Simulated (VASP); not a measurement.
Set up this calculation in VASP 6.6.1, as the native input.

* Task: single point
* Functional: LDA
* Potentials or basis: VASP PAW LDA potentials, release 64 (Hg, Te)
* Cutoff: 400 eV
* k mesh: 6 × 6 × 1
* Occupations: fermi-dirac, width 0.05 eV
* Spin: no spin polarisation
* Dipole correction: yes
* Electric field (eV/Å): -0.1 eV/Å
* Further INCAR settings: ALGO = Normal; EDIFF = 1e-06; NBANDS = 26; NELMDL = -8; EFIELD = -0.1

The structure of HgTe lies in POSCAR:

```
HgTe
1.0
    4.5807370000      0.0000000000      0.0000000000
   -3.5190043409      2.9325347248      0.0000000000
    0.0000000000      0.0000000000     18.4606992287
Hg Te
2 2
Direct
    0.0000000358      0.5000000358      0.4416715916
    0.5000001074      0.0000001074      0.6749852253
    0.0000000000      0.0000000000      0.3250147747
    0.5000000716      0.5000000716      0.5583284084
```

The input as run:

INCAR

```
SYSTEM = HgTe
PREC = Accurate ; ENCUT = 400
EDIFF = 1E-6 ; ISMEAR = -1
SIGMA = 0.05 ; LREAL = .False.
LASPH = .True. ; NELM = 120
ALGO = Normal ; ISIF = 2
LWAVE = .False. ; LCHARG = .False.
LDIPOL = .True. ; IDIPOL = 3
DIPOL = 0.5 0.5 0.500 ; GGA = CA
NBANDS = 26 ; EFIELD = -0.1
GGA_COMPAT = .False. ; NELMDL = -8
```

KPOINTS

```
Automatic mesh
0
Gamma
  6 6 1
  0 0 0
```

Potentials or basis: VASP PAW LDA potentials, release 64 (Hg, Te).

The run is started by

```bash
$ cat potpaw_LDA.64/Hg/POTCAR potpaw_LDA.64/Te/POTCAR > POTCAR
$ mpirun -np 1 vasp_std > vasp.out
```

Results of the run:

| Item | Value |
| --- | --- |
| Largest force | 0.724 eV/Å |
| Band gap on the k mesh | zero (bands 18 and 19 overlap by 0.99 eV) |

Caveat: spin-orbit coupling is left out, which moves the levels of the heavy elements.

Wall time 2.8 min on 1 thread of Intel Xeon 8481C, on a shared host, peak memory 0.3 GiB.
